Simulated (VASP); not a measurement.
# Rb (Fm-3m) in VASP: further runs

Rb is run at these levels: LDA; tasks: relaxation of cell and atoms, single point.

Program: VASP 6.6.1. These are calculated values, not measurements. Logs are shortened: lines on timing, memory, paths and dates and some standing lists are left out, and cuts for length are marked.

### Step 1. The cell of the first run

It takes space group Fm-3m (No. 225, cubic). The conventional cell has a = 6.768 Å, b = 6.768 Å, c = 6.768 Å, α = 90.00°, β = 90.00°, γ = 90.00°.

This isn't the form of Rb at room conditions, which is bcc.

### Step 2. Relaxation of cell and atoms, LDA

Input file INCAR:

```
SYSTEM = Rb
PREC = Accurate
ENCUT = 500
EDIFF = 1E-7
ISMEAR = -1
SIGMA = 0.1
LREAL = .FALSE.
LASPH = .TRUE.
NELM = 120
ALGO = Normal
ISIF = 3
LWAVE = .FALSE.
LCHARG = .FALSE.
IBRION = 2
NSW = 60
EDIFFG = -0.005
GGA_COMPAT = .FALSE.
NELMIN = 4
```

Input file KPOINTS:

```
regular mesh
0
G
  10 10 10
  0 0 0
```

Input file POSCAR:

```
Rb
1.0
    0.0000000000      3.3841098193      3.3841098193
    3.3841098193      0.0000000000      3.3841098193
    3.3841098193      3.3841098193      0.0000000000
Rb
1
Direct
    0.0000000000      0.0000000000      0.0000000000
```

Potentials or basis: VASP PAW LDA potentials, release 64 (Rb_sv).

Launch:

```
$ cat potpaw_LDA.64/Rb_sv/POTCAR > POTCAR
$ mpirun -np 1 vasp_std > vasp.out
```

OUTCAR:

```text
SYSTEM = Rb
   PREC = Accurate
   ENCUT = 500
   EDIFF = 1E-7
   ISMEAR = -1
   LREAL = .FALSE.
   LASPH = .TRUE.
   NELM = 120
   ISIF = 3
   IBRION = 2
   NSW = 60
   EDIFFG = -0.005
   NELMIN = 4

 ion  position               nearest neighbor table
   1  0.000  0.000  0.000-

  LATTYP: Found a face centered cubic cell.
 ALAT       =     6.7682196386

  Lattice vectors:

 A1 = (   0.0000000000,   3.3841098193,   3.3841098193)
 A2 = (   3.3841098193,   0.0000000000,   3.3841098193)
 A3 = (   3.3841098193,   3.3841098193,   0.0000000000)

Analysis of symmetry for initial positions (statically):
=====================================================================
 Subroutine PRICEL returns:
 Original cell was already a primitive cell.

 Routine SETGRP: Setting up the symmetry group for a
 face centered cubic supercell.

 Subroutine GETGRP returns: Found 48 space group operations
 (whereof 48 operations were pure point group operations)
 out of a pool of 48 trial point group operations.

The static configuration has the point symmetry O_h .

Analysis of symmetry for dynamics (positions and initial velocities):
=====================================================================
 Subroutine PRICEL returns:
 Original cell was already a primitive cell.

 Routine SETGRP: Setting up the symmetry group for a
 face centered cubic supercell.

 Subroutine GETGRP returns: Found 48 space group operations
 (whereof 48 operations were pure point group operations)
 out of a pool of 48 trial point group operations.

The dynamic configuration has the point symmetry O_h .

 Subroutine INISYM returns: Found 48 space group operations
 (whereof 48 operations are pure point group operations),
 and found     1 'primitive' translations

----------------------------------------------------------------------------------------

                                     Primitive cell

  volume of cell :      77.5110

  direct lattice vectors                    reciprocal lattice vectors
     0.000000000  3.384109819  3.384109819    -0.147749342  0.147749342  0.147749342
     3.384109819  0.000000000  3.384109819     0.147749342 -0.147749342  0.147749342
     3.384109819  3.384109819  0.000000000     0.147749342  0.147749342 -0.147749342

  length of vectors
     4.785854003  4.785854003  4.785854003     0.255909368  0.255909368  0.255909368

  position of ions in fractional coordinates (direct lattice)
     0.000000000  0.000000000  0.000000000

  ion indices of the primitive-cell ions
   primitive index   ion index
                 1           1

----------------------------------------------------------------------------------------

 KPOINTS: regular mesh

Automatic generation of k-mesh.
 Grid dimensions read from file:
 generate k-points for:   10   10   10

 Generating k-lattice:

  Cartesian coordinates                     Fractional coordinates (reciprocal lattice)
    -0.014774934  0.014774934  0.014774934     0.100000000  0.000000000  0.000000000
     0.014774934 -0.014774934  0.014774934     0.000000000  0.100000000  0.000000000
     0.014774934  0.014774934 -0.014774934     0.000000000  0.000000000  0.100000000

  Length of vectors
     0.025590937  0.025590937  0.025590937

  Shift w.r.t. Gamma in fractional coordinates (k-lattice)
     0.000000000  0.000000000  0.000000000

 Subroutine IBZKPT returns following result:
 ===========================================

 Found     47 irreducible k-points:

 Following reciprocal coordinates:
            Coordinates               Weight
  0.000000  0.000000  0.000000      1.000000
  0.100000  0.000000  0.000000      8.000000
  0.200000  0.000000  0.000000      8.000000
  0.300000  0.000000  0.000000      8.000000
  0.400000  0.000000  0.000000      8.000000
  0.500000  0.000000  0.000000      4.000000
[... 16 lines left out ...]
  0.300000  0.300000  0.000000      6.000000
  0.400000  0.300000  0.000000     24.000000
 [... further k-points ...]
   k-points           NKPTS =     47   k-points in BZ     NKDIM =     47   number of bands    NBANDS=      8
   number of dos      NEDOS =    301   number of ions     NIONS =      1
   total plane-waves  NPLWV =  46656
   dimension x,y,z NGX =    36 NGY =   36 NGZ =   36
   dimension x,y,z NGXF=    72 NGYF=   72 NGZF=   72
   ions per type =               1
   NGX,Y,Z   is equivalent  to a cutoff of  12.51, 12.51, 12.51 a.u.
   NGXF,Y,Z  is equivalent  to a cutoff of  25.01, 25.01, 25.01 a.u.
 SYSTEM =  Rb
   PREC   = accura    normal or accurate (medium, high low for compatibility)
   ISTART =      0    job   : 0-new  1-cont  2-samecut
   ICHARG =      2    charge: 1-file 2-atom 10-const
   ISPIN  =      1    spin polarized calculation?
   LNONCOLLINEAR =      F non collinear calculations
   LSORBIT =      F    spin-orbit coupling
   LASPH  =      T    aspherical Exc in radial PAW
   ENCUT  =  500.0 eV  36.75 Ry    6.06 a.u.   8.73  8.73  8.73*2*pi/ulx,y,z
   NELM   =    120;   NELMIN=  4; NELMDL= -5     # of ELM steps
   EDIFF  = 0.1E-06   stopping-criterion for ELM
   LREAL  =      F    real-space projection
   EDIFFG = -.5E-02   stopping-criterion for IOM
   NSW    =     60    number of steps for IOM
   IBRION =      2    ionic relax: 0-MD 1-quasi-New 2-CG
   NFREE  =      1    steps in history (QN), initial steepest desc. (CG)
   ISIF   =      3    stress and relaxation
   ISYM   =      2    0-nonsym 1-usesym 2-fastsym
   POTIM  = 0.5000    time-step for ionic-motion
   TEBEG  =    0.0;   TEEND  =   0.0 temperature during run
   PSTRESS=    0.0 pullay stress
   NELECT =       9.0000    total number of electrons
   NUPDOWN=      -1.0000    fix difference up-down
   EMIN   =  10.00;   EMAX   =-10.00  energy-range for DOS
   EFERMI =   0.00;   METHOD = LEGACY
   ISMEAR =    -1;   SIGMA  =   0.10  broadening in eV -4-tet -1-fermi 0-gaus
   EFERMI_NEDOS =   21; number of points for ismear=-14 and -15
   IALGO  =     38    algorithm
   IMIX   =      4    mixing-type and parameters
     AMIX     =   0.40;   BMIX     =  1.00
     AMIX_MAG =   1.60;   BMIX_MAG =  1.00
  volume/ion in A,a.u.               =      77.51       523.07
  Fermi-wavevector in a.u.,A,eV,Ry     =   0.798671  1.509269  8.678820  0.637875
  Thomas-Fermi vector in A             =   1.905627
   LORBIT       =      0    0 simple, 1 ext, 2 COOP (PROOUT), +10 PAW based schemes
   GGA     = CA    functional components
   LHFCALC =     F    Hartree Fock is set to
   AEXX    =    0.0000 exact exchange contribution
   IVDW    =     0    specifies the selected vdW correction
   LEPSILON=     F    determine dielectric tensor
   LRPA    =     F    only Hartree local field effects (RPA)
 conjugate gradient relaxation of ions
 non-spin polarized calculation
  energy-cutoff  :      500.00
  volume of cell :       77.51
 maximum number of plane-waves:      1989
   NGX = 17   NGY = 17   NGZ = 17

--------------------------------------- Ionic step        1  -------------------------------------------

 number of electron       9.0000000 magnetization

 Free energy of the ion-electron system (eV)
  ---------------------------------------------------
  ext. energy  EPLUGINS =         0.00000000
  ---------------------------------------------------
  free energy    TOTEN  =        -1.07537923 eV

  energy without entropy =       -1.04616923  energy(sigma->0) =       -1.06077423

------------------------ aborting loop because EDIFF is reached ----------------------------------------

  FORCE on cell =-STRESS in cart. coord.  units (eV):
  Direction    XX          YY          ZZ          XY          YZ          ZX
  --------------------------------------------------------------------------------------
  -------------------------------------------------------------------------------------
  Total        0.0088653      0.0088653      0.0088653     -0.0000000     -0.0000000      0.0000000
  in kB        0.1832487      0.1832487      0.1832487     -0.0000000     -0.0000000      0.0000000
  external PRESSURE =       0.1832487 kB  Pullay stress =       0.0000000 kB
[... 55 lines left out ...]
  energy  without entropy=       -1.0461769007  energy(sigma->0) =       -1.06078311

--------------------------------------- Ionic step        3  -------------------------------------------

 number of electron       9.0000000 magnetization

 Free energy of the ion-electron system (eV)
  ---------------------------------------------------
  ext. energy  EPLUGINS =         0.00000000
  ---------------------------------------------------
  free energy    TOTEN  =        -1.07540244 eV

  energy without entropy =       -1.04618319  energy(sigma->0) =       -1.06079282

 E-fermi :   0.1344     XC(G=0):  -6.0871

 val. band max:        0.1284172737   @ k =   0.5000   0.3000   0.1000
 cond. band min:       0.2028475618   @ k =   0.4000   0.4000   0.0000
 fundamental gap:      0.0744302882
 Fermi energy:         0.1344136656

 k-point     1 :       0.0000    0.0000    0.0000
  band No.  band energies     occupation
      1     -28.5620      2.00000
      2     -12.6430      2.00000
      3     -12.6430      2.00000
      4     -12.6430      2.00000
      5      -2.0469      2.00000
      6       3.7905      0.00000
      7       3.7905      0.00000
      8       3.7905      0.00000
[... 243 lines left out ...]
 k-point    24 :       0.4000    0.3000    0.0000
  band No.  band energies     occupation
      1     -28.5531      2.00000
      2     -12.7697      2.00000
      3     -12.6941      2.00000
      4     -12.6889      2.00000
      5      -0.1397      1.87877
      6       2.0794      0.00000
      7       2.4777      0.00000
      8       4.4684      0.00000

 [... further k-points ...]

------------------------ aborting loop because EDIFF is reached ----------------------------------------

  FORCE on cell =-STRESS in cart. coord.  units (eV):
  Direction    XX          YY          ZZ          XY          YZ          ZX
  --------------------------------------------------------------------------------------
  -------------------------------------------------------------------------------------
  Total       -0.0001503     -0.0001503     -0.0001503      0.0000000     -0.0000000      0.0000000
  in kB       -0.0030909     -0.0030909     -0.0030909      0.0000000     -0.0000000      0.0000000
  external PRESSURE =      -0.0030909 kB  Pullay stress =       0.0000000 kB
[... 16 lines left out ...]
  FREE ENERGIE OF THE ION-ELECTRON SYSTEM (eV)
  ---------------------------------------------------
  free  energy   TOTEN  =        -1.0754024389 eV

  energy  without entropy=       -1.0461831923  energy(sigma->0) =       -1.06079282

 reached required accuracy - stopping structural energy minimisation
```

Run time: 42 s. Hardware: 1 thread of Intel Xeon (Emerald Rapids), shared host; peak memory 0.19 GiB.

What came out:

* Free energy: -1.0754 eV
* Relaxed volume: 77.91 Å³/atom
* Relaxed cell: a = 4.794 Å, b = 4.794 Å, c = 4.794 Å, α = 60.00°, β = 60.00°, γ = 60.00°
* Space group after relaxing (to 0.1 Å): Fm-3m (No. 225)
* Energy gained by relaxing: 0.0 meV/atom
* Ionic steps: 3
* Pressure after relaxing: 0.0 GPa
* Band gap on the k mesh: zero (an odd number of electrons rules out a gap without spin polarisation)

Final structure:
```cif
data_structure
_symmetry_space_group_name_H-M 'P 1'
_symmetry_Int_Tables_number 1
_cell_length_a 4.7940
_cell_length_b 4.7940
_cell_length_c 4.7940
_cell_angle_alpha 60.000
_cell_angle_beta 60.000
_cell_angle_gamma 60.000
_cell_volume 77.91
loop_
_atom_site_label
_atom_site_type_symbol
_atom_site_fract_x
_atom_site_fract_y
_atom_site_fract_z
_atom_site_occupancy
Rb1 Rb 0.00000 0.00000 0.00000 1
```

Levels at points of the mesh, in eV from the Fermi level:
```
           k point  band 2  band 3  band 4  band 5  band 6  band 7  band 8
(0.00, 0.00, 0.00)  -12.78  -12.78  -12.78   -2.18    3.66    3.66    3.66
(0.50, 0.00, 0.00)  -12.94  -12.80  -12.80    0.07    0.85    3.44    3.44
(0.50, 0.50, 0.00)  -12.93  -12.84  -12.84    0.56    1.68    1.74    5.02
```

### Step 3. Single point, LDA

This run uses another cell than the first one, of 54.88 Å³/atom.

Input file INCAR:

```
SYSTEM = Rb
PREC = Accurate
ENCUT = 500
EDIFF = 1E-6
ISMEAR = -1
SIGMA = 0.1
LREAL = .False.
LASPH = .True.
NELM = 120
ALGO = Normal
ISIF = 2
LWAVE = .False.
LCHARG = .False.
GGA = CA
NBANDS = 10
GGA_COMPAT = .False.
```

Input file KPOINTS:

```
regular mesh
0
Gamma
  11 11 11
  0 0 0
```

Input file POSCAR:

```
Rb
1.0
    0.0000000000      3.0161680416      3.0161680416
    3.0161680416      0.0000000000      3.0161680416
    3.0161680416      3.0161680416      0.0000000000
Rb
1
Direct
    0.0000000000      0.0000000000      0.0000000000
```

Potentials or basis: VASP PAW LDA potentials, release 64 (Rb_sv).

Launch:

```
$ cat potpaw_LDA.64/Rb_sv/POTCAR > POTCAR
$ mpirun -np 1 vasp_std > vasp.out
```

It took 14 s on 1 thread of Intel Xeon 8481C, shared host; peak memory 0.16 GiB.

Results (log left out):

```yaml
Free_energy: -0.9484 eV
Pressure: 2.3 GPa
Band_gap_on_the_k_mesh: zero (an odd number of electrons rules out a gap without spin polarisation)
```

Levels at points of the mesh, in eV from the Fermi level:
```csv
k point,band 2,band 3,band 4,band 5,band 6,band 7,band 8,band 9
"(0.00, 0.00, 0.00)",-12.66,-12.66,-12.66,-2.72,3.85,3.85,3.85,5.80
```

### Step 4. Relaxation of cell and atoms, LDA, target pressure 2.3 GPa, at which the enthalpy is minimised

This run uses another cell than the first one, of 54.88 Å³/atom.

Input file INCAR:

```
SYSTEM = Rb
PREC = Accurate
ENCUT = 500
EDIFF = 1E-7
ISMEAR = -1
SIGMA = 0.1
LREAL = .FALSE.
LASPH = .TRUE.
NELM = 120
ALGO = Normal
ISIF = 3
LWAVE = .FALSE.
LCHARG = .FALSE.
GGA = CA
IBRION = 2
NSW = 32
EDIFFG = -0.005
PSTRESS = 23.0
GGA_COMPAT = .FALSE.
NELMIN = 4
```

Input file KPOINTS:

```
Automatic mesh
0
G
  11 11 11
  0 0 0
```

POSCAR is that of step 3.

Launch:

```
$ cat potpaw_LDA.64/Rb_sv/POTCAR > POTCAR
$ mpirun -np 1 vasp_std > vasp.out
```

It took 12 s on 1 thread of Intel Xeon 8481C, shared host; peak memory 0.16 GiB.

It converged, with:

* Free energy: -0.9484 eV
* Pressure after relaxing: 2.3 GPa
* Band gap on the k mesh: zero (an odd number of electrons rules out a gap without spin polarisation)

Final structure:
```yaml
crystal:
  lattice:
    - [0.00000, 3.01617, 3.01617]
    - [3.01617, 0.00000, 3.01617]
    - [3.01617, 3.01617, 0.00000]
  atoms:
    - { symbol: Rb, position: [0.00000, 0.00000, 0.00000] }
```

Levels at points of the mesh, in eV from the Fermi level:
| k point | band 3 | band 4 | band 5 | band 6 | band 7 | band 8 |
| --- | --- | --- | --- | --- | --- | --- |
| (0.00, 0.00, 0.00) | -12.66 | -12.66 | -2.72 | 3.85 | 3.85 | 3.85 |

Caveat: the cell is relaxed towards a set pressure, so the run minimises the enthalpy, not the energy.

### Step 5. Overview

```tsv
task	cell	k mesh	gap on the mesh (eV)	pressure (GPa)
relaxation of cell and atoms	relaxed from a = 4.786 Å, angles 60.0°, 1 atom	10 × 10 × 10	none	0.0
single point	a = 4.266 Å, angles 60.0°, 1 atom	11 × 11 × 11	none	2.3
relaxation of cell and atoms	relaxed to 2.3 GPa from a = 4.266 Å, angles 60.0°, 1 atom	11 × 11 × 11	none	2.3
```

Alike in all rows: level LDA; potentials or basis VASP PAW LDA potentials, release 64 (Rb_sv); no spin polarisation; cutoff (eV) 500; smearing fermi-dirac 0.1 eV.

Caveats: the cell is relaxed towards a set pressure, so the run minimises the enthalpy, not the energy (at least some runs).

Absolute energies hang on the potentials; compare differences alone.

The gap in the log of VASP goes by the Fermi energy; the results here count the filled bands.